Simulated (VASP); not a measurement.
# H4C in VASP: notebook

Runs on H4C. Level: PBE+D3(BJ). Tasks: single point.

All numbers are computed with VASP 6.6.1; they aren't measurements. Logs are shortened: lines on timing, memory, paths and dates and some standing lists are left out, and cuts for length are marked.

**1. The cell of the first run**

The cell holds a disordered packing, 40 atoms: a = 7.388 Å, b = 7.388 Å, c = 7.388 Å, α = 90.00°, β = 90.00°, γ = 90.00°.

**2. Single point, PBE+D3(BJ)**

Contents of INCAR:

```
SYSTEM = H4C
  ALGO = Normal
  EDIFF = 1E-6
  ENCUT = 520
  GGA = PE
  GGA_COMPAT = .FALSE.
  ISIF = 2
  ISMEAR = -1
  IVDW = 12
  LASPH = .TRUE.
  LCHARG = .TRUE.
  LELF = .TRUE.
  LREAL = Auto
  LVHAR = .TRUE.
  LWAVE = .FALSE.
  NBANDS = 58
  NELM = 120
  PREC = Accurate
  SIGMA = 0.02
```

Contents of KPOINTS:

```
k-points
0
G
  1 1 1
  0 0 0
```

Contents of POSCAR:

```
H4C
1.0
    7.3876590000      0.0000000000      0.0000000000
    0.0000000000      7.3876590000      0.0000000000
    0.0000000000      0.0000000000      7.3876590000
C H
8 32
Direct
    0.0341733600      0.9250526173      0.5301982870
    0.6476842332      0.3501690479      0.9329921560
    0.8429854447      0.3870934318      0.4624410922
    0.3407437655      0.4412059717      0.5221973721
    0.7597050149      0.8357483770      0.0965671328
    0.2423875153      0.6602977435      0.0747979728
    0.5255280096      0.9001644881      0.6525295477
    0.1490080523      0.1619377759      0.9838892477
    0.0384705435      0.8196712379      0.6344732977
    0.0688838839      1.0558929375      0.5901769308
   -0.1022233530      0.9320470683      0.4729752502
    0.1314351586      0.8923849904      0.4228282252
    0.5125317901      0.3154100852      0.8832050008
    0.6433608198      0.3659078230      1.0805534609
    0.6912505347      0.4766192445      0.8700814293
    0.7434720487      0.2426714892      0.8975861858
    0.9303958693      0.4266341149      0.5756480140
    0.9267970737      0.3368568084      0.3510291737
    0.7654267285      0.5050511881      0.4170440421
    0.7496346608      0.2808569112      0.5069317406
    0.2758220618      0.3616446349      0.6289927438
    0.3995602865      0.3485651329      0.4217141048
    0.4478228033      0.5246893707      0.5817916655
    0.2403907221      0.5280654571      0.4563474352
    0.8703271074      0.8697795368      0.1887370604
    0.6472110069      0.9307328979      0.1163579389
    0.7136579561      0.6971879761      0.1237996329
    0.8083310106      0.8452503202     -0.0437809217
    0.1288913609      0.5862263392      0.1362017430
    0.2611625831      0.7899103633      0.1452169899
    0.2132990193      0.6864600774     -0.0682902196
    0.3662353165      0.5789915005      0.0854656976
    0.5617868427      1.0267527156      0.7204762706
    0.6080416534      0.7899778002      0.7088073103
    0.5513930478      0.9126246867      0.5060263741
    0.3814691294      0.8704709993      0.6757091078
    0.1158233653      0.2909427890      0.9182664514
    0.2448231574      0.1859496050      1.0951174484
    0.2100370485      0.0696788478      0.8850704791
    0.0255795671      0.1013592976      1.0380926281
```

Potentials or basis: VASP PAW PBE potentials, release 64 (C, H).

Launch:

```bash
$ cat potpaw_PBE.64/C/POTCAR potpaw_PBE.64/H/POTCAR > POTCAR
$ mpirun -np 1 vasp_gam > vasp.out
```

OUTCAR:

```text
SYSTEM = H4C
   EDIFF = 1E-6
   ENCUT = 520
   GGA = PE
   ISIF = 2
   ISMEAR = -1
   IVDW = 12
   LASPH = .TRUE.
   LREAL = Auto
   NELM = 120
   PREC = Accurate
 IVDW          = 12

 ion  position               nearest neighbor table
   1  0.034  0.925  0.530-  10 1.09  11 1.09   9 1.10  12 1.10
   2  0.648  0.350  0.933-  15 1.09  13 1.09  16 1.10  14 1.10
   3  0.843  0.387  0.462-  18 1.09  20 1.10  19 1.10  17 1.10
   4  0.341  0.441  0.522-  21 1.09  24 1.09  23 1.10  22 1.10
   5  0.760  0.836  0.097-  25 1.09  27 1.10  26 1.10  28 1.10
   6  0.242  0.660  0.075-  31 1.10  32 1.10  30 1.10  29 1.10
   7  0.526  0.900  0.653-  33 1.09  34 1.10  36 1.10  35 1.10
   8  0.149  0.162  0.984-  40 1.09  39 1.10  37 1.10  38 1.10
   9  0.038  0.820  0.634-   1 1.10
  10  0.069  0.056  0.590-   1 1.09
  11  0.898  0.932  0.473-   1 1.09
  12  0.131  0.892  0.423-   1 1.10
  13  0.513  0.315  0.883-   2 1.09
  14  0.643  0.366  0.081-   2 1.10
[... 24 lines left out ...]
  39  0.210  0.070  0.885-   8 1.10
  40  0.026  0.101  0.038-   8 1.09

  LATTYP: Found a simple cubic cell.
 ALAT       =     7.3876590000

  Lattice vectors:

 A1 = (   7.3876590000,   0.0000000000,   0.0000000000)
 A2 = (   0.0000000000,   7.3876590000,   0.0000000000)
 A3 = (   0.0000000000,   0.0000000000,   7.3876590000)

Analysis of symmetry for initial positions (statically):
=====================================================================
 Subroutine PRICEL returns:
 Original cell was already a primitive cell.

 Routine SETGRP: Setting up the symmetry group for a
 simple cubic supercell.

 Subroutine GETGRP returns: Found  1 space group operations
 (whereof  1 operations were pure point group operations)
 out of a pool of 48 trial point group operations.

The static configuration has the point symmetry C_1 .

Analysis of symmetry for dynamics (positions and initial velocities):
=====================================================================
 Subroutine PRICEL returns:
 Original cell was already a primitive cell.

 Routine SETGRP: Setting up the symmetry group for a
 simple cubic supercell.

 Subroutine GETGRP returns: Found  1 space group operations
 (whereof  1 operations were pure point group operations)
 out of a pool of 48 trial point group operations.

The dynamic configuration has the point symmetry C_1 .

 Subroutine INISYM returns: Found  1 space group operations
 (whereof  1 operations are pure point group operations),
 and found     1 'primitive' translations

----------------------------------------------------------------------------------------

                                     Primitive cell

  volume of cell :     403.2000

  direct lattice vectors                    reciprocal lattice vectors
     7.387659000  0.000000000  0.000000000     0.135360877  0.000000000  0.000000000
     0.000000000  7.387659000  0.000000000     0.000000000  0.135360877  0.000000000
     0.000000000  0.000000000  7.387659000     0.000000000  0.000000000  0.135360877

  length of vectors
     7.387659000  7.387659000  7.387659000     0.135360877  0.135360877  0.135360877

  position of ions in fractional coordinates (direct lattice)
     0.034173360  0.925052617  0.530198287
     0.647684233  0.350169048  0.932992156
     0.842985445  0.387093432  0.462441092
     0.340743766  0.441205972  0.522197372
     0.759705015  0.835748377  0.096567133
     0.242387515  0.660297744  0.074797973
[... 32 lines left out ...]
     0.210037048  0.069678848  0.885070479
     0.025579567  0.101359298  0.038092628

  ion indices of the primitive-cell ions
   primitive index   ion index
                 1           1
                 2           2
                 3           3
                 4           4
                 5           5
                 6           6
[... 32 lines left out ...]
                39          39
                40          40

----------------------------------------------------------------------------------------

 KPOINTS: k-points

Automatic generation of k-mesh.
 Grid dimensions read from file:
 generate k-points for:    1    1    1

 Generating k-lattice:

  Cartesian coordinates                     Fractional coordinates (reciprocal lattice)
     0.135360877  0.000000000  0.000000000     1.000000000  0.000000000  0.000000000
     0.000000000  0.135360877  0.000000000     0.000000000  1.000000000  0.000000000
     0.000000000  0.000000000  0.135360877     0.000000000  0.000000000  1.000000000

  Length of vectors
     0.135360877  0.135360877  0.135360877

  Shift w.r.t. Gamma in fractional coordinates (k-lattice)
     0.000000000  0.000000000  0.000000000

 Subroutine IBZKPT returns following result:
 ===========================================

 Found      1 irreducible k-points:

 Following reciprocal coordinates:
            Coordinates               Weight
  0.000000  0.000000  0.000000      1.000000
   k-points           NKPTS =      1   k-points in BZ     NKDIM =      1   number of bands    NBANDS=     58
   number of dos      NEDOS =    301   number of ions     NIONS =     40
   total plane-waves  NPLWV = 175616
   dimension x,y,z NGX =    56 NGY =   56 NGZ =   56
   dimension x,y,z NGXF=   112 NGYF=  112 NGZF=  112
   ions per type =               8  32
   NGX,Y,Z   is equivalent  to a cutoff of  12.60, 12.60, 12.60 a.u.
   NGXF,Y,Z  is equivalent  to a cutoff of  25.20, 25.20, 25.20 a.u.
 SYSTEM =  H4C
   PREC   = accura    normal or accurate (medium, high low for compatibility)
   ISTART =      0    job   : 0-new  1-cont  2-samecut
   ICHARG =      2    charge: 1-file 2-atom 10-const
   ISPIN  =      1    spin polarized calculation?
   LNONCOLLINEAR =      F non collinear calculations
   LSORBIT =      F    spin-orbit coupling
   LASPH  =      T    aspherical Exc in radial PAW
   ENCUT  =  520.0 eV  38.22 Ry    6.18 a.u.  13.74 13.74 13.74*2*pi/ulx,y,z
   NELM   =    120;   NELMIN=  2; NELMDL= -5     # of ELM steps
   EDIFF  = 0.1E-05   stopping-criterion for ELM
   LREAL  =      T    real-space projection
   EDIFFG = 0.1E-04   stopping-criterion for IOM
   NSW    =      0    number of steps for IOM
   IBRION =     -1    ionic relax: 0-MD 1-quasi-New 2-CG
   NFREE  =      0    steps in history (QN), initial steepest desc. (CG)
   ISIF   =      2    stress and relaxation
   ISYM   =      2    0-nonsym 1-usesym 2-fastsym
   POTIM  = 0.5000    time-step for ionic-motion
   TEBEG  =    0.0;   TEEND  =   0.0 temperature during run
   PSTRESS=    0.0 pullay stress
   NELECT =      64.0000    total number of electrons
   NUPDOWN=      -1.0000    fix difference up-down
   EMIN   =  10.00;   EMAX   =-10.00  energy-range for DOS
   EFERMI =   0.00;   METHOD = LEGACY
   ISMEAR =    -1;   SIGMA  =   0.02  broadening in eV -4-tet -1-fermi 0-gaus
   EFERMI_NEDOS =   21; number of points for ismear=-14 and -15
   IALGO  =     38    algorithm
   IMIX   =      4    mixing-type and parameters
     AMIX     =   0.40;   BMIX     =  1.00
     AMIX_MAG =   1.60;   BMIX_MAG =  1.00
  volume/ion in A,a.u.               =      10.08        68.02
  Fermi-wavevector in a.u.,A,eV,Ry     =   0.886396  1.675046 10.690078  0.785699
  Thomas-Fermi vector in A             =   2.007557
   LORBIT       =      0    0 simple, 1 ext, 2 COOP (PROOUT), +10 PAW based schemes
   GGA     = PE    functional components
   LHFCALC =     F    Hartree Fock is set to
   AEXX    =    0.0000 exact exchange contribution
   IVDW    =    12    specifies the selected vdW correction
   LEPSILON=     F    determine dielectric tensor
   LRPA    =     F    only Hartree local field effects (RPA)
 non-spin polarized calculation
  energy-cutoff  :      520.00
  volume of cell :      403.20
 maximum number of plane-waves:      5414
 NGX is ok and might be reduce to    54

 number of electron      64.0000000 magnetization

 Free energy of the ion-electron system (eV)
  ---------------------------------------------------
  ext. energy  EPLUGINS =         0.00000000
  ---------------------------------------------------
  free energy    TOTEN  =      -192.10615560 eV

  energy without entropy =     -192.10615560  energy(sigma->0) =     -192.10615560

 E-fermi :  -5.6797     XC(G=0):  -6.3147

 val. band max:       -6.1584684521   @ k =   0.0000   0.0000   0.0000
 cond. band min:       1.2579827646   @ k =   0.0000   0.0000   0.0000
 fundamental gap:      7.4164512168
 Fermi energy:        -5.6797096516

 k-point     1 :       0.0000    0.0000    0.0000
  band No.  band energies     occupation
      1     -14.8283      2.00000
      2     -14.4866      2.00000
      3     -14.4694      2.00000
      4     -14.4087      2.00000
      5     -14.3456      2.00000
      6     -14.3389      2.00000
[... 36 lines left out ...]
     43       4.5006      0.00000
     44       4.5709      0.00000
 [bands above 44 left out]

------------------------ aborting loop because EDIFF is reached ----------------------------------------

 Edisp (eV)   -1.30361

 E8    (eV) :    -0.2697

  FORCE on cell =-STRESS in cart. coord.  units (eV):
  Direction    XX          YY          ZZ          XY          YZ          ZX
  --------------------------------------------------------------------------------------
  -------------------------------------------------------------------------------------
  Total       0.11701    -0.50369    -0.83698     0.21469     0.08844     0.52822
  in kB       0.46494    -2.00150    -3.32586     0.85310     0.35143     2.09897
  external pressure =       -1.62 kB  Pullay stress =        0.00 kB

 VOLUME and BASIS-vectors are now :
 -----------------------------------------------------------------------------
  energy-cutoff  :      520.00
  volume of cell :      403.20
      direct lattice vectors                 reciprocal lattice vectors
     7.387659000  0.000000000  0.000000000     0.135360877  0.000000000  0.000000000
     0.000000000  7.387659000  0.000000000     0.000000000  0.135360877  0.000000000
     0.000000000  0.000000000  7.387659000     0.000000000  0.000000000  0.135360877

 POSITION                                       TOTAL-FORCE (eV/Angst)
 -----------------------------------------------------------------------------------
      0.25246      6.83397      3.91692        -0.008505     -0.011450     -0.095887
      4.78487      2.58693      6.89263        -0.019443     -0.099542      0.017366
      6.22769      2.85971      3.41636         0.001018      0.027067      0.003609
      2.51730      3.25948      3.85782         0.075940     -0.038764     -0.034602
      5.61244      6.17422      0.71341        -0.006475     -0.032337     -0.097971
      1.79068      4.87805      0.55258        -0.007157     -0.024310      0.111074
[... 32 lines left out ...]
      1.55168      0.51476      6.53860        -0.018789      0.040807      0.049750
      0.18897      0.74881      0.28142        -0.046670     -0.034595      0.007496
 -----------------------------------------------------------------------------------
    total drift:                                0.022510     -0.004109      0.006872

  FREE ENERGIE OF THE ION-ELECTRON SYSTEM (eV)
  ---------------------------------------------------
  free  energy   TOTEN  =      -193.4097662184 eV

  energy  without entropy=     -193.4097662184  energy(sigma->0) =     -193.40976622
```

Wall time 69 s (1 thread of Intel Xeon (Emerald Rapids), shared host); peak memory 0.37 GiB.

What came out:

```yaml
Free_energy: -193.4098 eV
Pressure: -0.2 GPa
Largest_force: 0.251 eV/Å
Band_gap_on_the_k_mesh: 7.42 eV
Dispersion_energy_per_atom: -0.033 eV
```

Forces on the atoms (eV/Å):
```
C   -0.009 -0.011 -0.096
C   -0.019 -0.100  0.017
C    0.001  0.027  0.004
C    0.076 -0.039 -0.035
C   -0.006 -0.032 -0.098
C   -0.007 -0.024  0.111
C   -0.077 -0.087 -0.043
C    0.103  0.063  0.016
H    0.013 -0.015  0.018
H    0.011  0.020  0.010
H    0.033  0.004  0.018
H   -0.054  0.011  0.058
H    0.023  0.004  0.009
H    0.010 -0.001 -0.020
H    0.029  0.073 -0.012
H   -0.029  0.021  0.008
H   -0.038 -0.037 -0.040
H    0.006 -0.013  0.000
H    0.011 -0.004 -0.011
H    0.024  0.004 -0.034
H   -0.024  0.000  0.009
H   -0.048  0.084  0.066
H   -0.054 -0.051 -0.055
H    0.038 -0.002  0.030
H   -0.008 -0.008 -0.001
H    0.022 -0.035 -0.013
H    0.020  0.096 -0.003
H   -0.054 -0.017  0.145
H    0.103  0.074 -0.063
H    0.018 -0.112 -0.047
H   -0.016 -0.007 -0.009
H   -0.091  0.061  0.014
H   -0.018 -0.001 -0.032
H   -0.080  0.081 -0.087
H   -0.059 -0.028  0.185
H    0.247  0.034 -0.031
H    0.023 -0.045  0.025
H   -0.052  0.004 -0.070
H   -0.019  0.041  0.050
H   -0.047 -0.035  0.007
```

Caveat: the k points lie up to 0.85 Å⁻¹ apart.

**3. Single point, PBE+D3(BJ)**

Contents of INCAR:

```
SYSTEM = H4C
ALGO = Normal
EDIFF = 1E-6
ENCUT = 520
GGA = PE
GGA_COMPAT = .FALSE.
ISIF = 2
ISMEAR = -1
IVDW = 12
LASPH = .TRUE.
LCHARG = .TRUE.
LELF = .TRUE.
LREAL = Auto
LVHAR = .TRUE.
LWAVE = .FALSE.
NBANDS = 58
NELM = 120
PREC = Accurate
SIGMA = 0.02
```

KPOINTS is that of step 2.

Contents of POSCAR:

```
H4C
1.0
    7.3876590000      0.0000000000      0.0000000000
    0.0000000000      7.3876590000      0.0000000000
    0.0000000000      0.0000000000      7.3876590000
C H
8 32
Direct
    0.0790507521      0.8981329539      0.6168801240
    0.7581021268      0.2903490808      0.8864648463
    0.8141550659      0.4291210517      0.3437895550
    0.2936924945      0.3648110992      0.5177012095
    0.5628575981      0.8668916635      0.1730453449
    0.2084828225      0.6299018404      0.0146189747
    0.5596630814      0.8582691757      0.6913556784
    0.1055138035      0.0845193315      1.0847956030
    0.1570592254      1.0319913250      0.5861396689
   -0.0705771612      0.9167315384      0.5890905360
    0.0923567263      0.8684347775      0.7544609192
    0.1186979529      0.7790830627      0.5292474923
    0.7410331202      0.1507784807      0.9436683529
    0.8736597074      0.2894286268      0.7989946477
    0.7827242703      0.4051215683      0.9862934930
    0.6420707832      0.3394850791      0.7979388329
    0.8246996782      0.3061050869      0.4277674430
    0.8170111804      0.5414435073      0.4506705033
    0.6917888332      0.4167355315      0.2654968238
    0.9350864733      0.4236118641      0.2519607361
    0.2248885608      0.2590401100      0.4345625590
    0.3753286393      0.2914048957      0.6148361748
    0.1960973023      0.4491273893      0.5738759734
    0.3669091927      0.4531205352      0.4159910467
    0.5222357989      0.7520785678      0.2445835684
    0.6524800346      0.8130451067      0.0688310059
    0.6396072152      0.9620638960      0.2497272817
    0.4426977477      0.9277905220      0.1251952750
    0.0688851502      0.5804680481     -0.0156883256
    0.2268919018      0.7055685705      0.1439156843
    0.2557237685      0.7064484162     -0.0993413475
    0.2790329115      0.4968691706      0.0111131280
    0.5332000299      0.9388765778      0.8060604855
    0.6956601543      0.7979252968      0.6966347526
    0.5399816099      0.9327853384      0.5694090645
    0.4441325730      0.7585758899      0.6946314117
    0.0734197396      0.0527772059      1.2270192763
    0.2512433235      0.0901503440      1.0649923068
    0.0599377963      0.2221407350      1.0478691558
    0.0292514855      0.0062130642      0.9952814552
```

Potentials or basis: VASP PAW PBE potentials, release 64 (C, H).

Launch:

```bash
$ cat potpaw_PBE.64/C/POTCAR potpaw_PBE.64/H/POTCAR > POTCAR
$ mpirun -np 1 vasp_gam > vasp.out
```

Wall time 1.7 min (1 thread of Intel Xeon (Emerald Rapids), shared host); peak memory 0.37 GiB.

Results (log left out):

```yaml
Free_energy: -191.8946 eV
Pressure: 0.4 GPa
Largest_force: 3.067 eV/Å
Band_gap_on_the_k_mesh: 7.05 eV
Dispersion_energy_per_atom: -0.033 eV
```

Forces on the atoms (eV/Å):
```
C   -0.716  1.203 -2.728
C   -1.087  1.221  0.081
C    1.309 -0.067  1.348
C    0.877 -0.916 -2.680
C    1.200 -0.052 -0.847
C   -0.481 -1.547  0.276
C   -0.901 -1.732 -0.241
C    0.265  2.122  1.099
H   -0.951 -1.832  0.156
H    1.131  0.219  0.109
H    0.290 -0.505  1.606
H    0.146  0.954  0.593
H   -0.189  1.081 -0.079
H    0.773 -0.164 -0.572
H   -0.297 -1.324 -0.480
H    0.593 -0.755  0.757
H   -0.060 -0.099 -0.150
H   -0.096 -0.629 -1.458
H   -0.519  0.393 -0.140
H   -0.653  0.504  0.628
H    0.117  0.476  0.275
H    0.500  0.294  0.266
H   -1.485  1.008  1.223
H    0.066 -0.778  0.917
H   -0.360 -1.351  1.506
H   -0.137  0.218 -0.458
H    0.423  0.499  0.826
H   -0.787  0.618 -0.829
H    0.172  0.826  0.426
H   -0.343 -0.600 -0.643
H    0.260  0.454 -0.376
H    0.377  0.600  0.388
H    0.094  1.045  0.999
H   -0.466 -0.131  0.072
H    0.095  0.665 -0.753
H    1.131  0.086 -0.141
H    0.008  0.142 -0.294
H    0.144 -0.506 -0.232
H    0.019 -0.089  0.614
H   -0.461 -1.549 -1.064
```

Stress tensor (GPa, compression positive):
```
 0.53 -0.98  0.00
-0.98 -1.11 -0.62
 0.00 -0.62  1.83
```

Levels at points of the mesh, in eV from the valence-band top:
```csv
k point,band 30,band 31,band 32,band 33,band 34,band 35
"(0.00, 0.00, 0.00)",-0.24,-0.18,0.00,7.05,9.05,9.26
```

Caveat: the k points lie up to 0.85 Å⁻¹ apart; the atoms stand as in a frame of molecular dynamics.
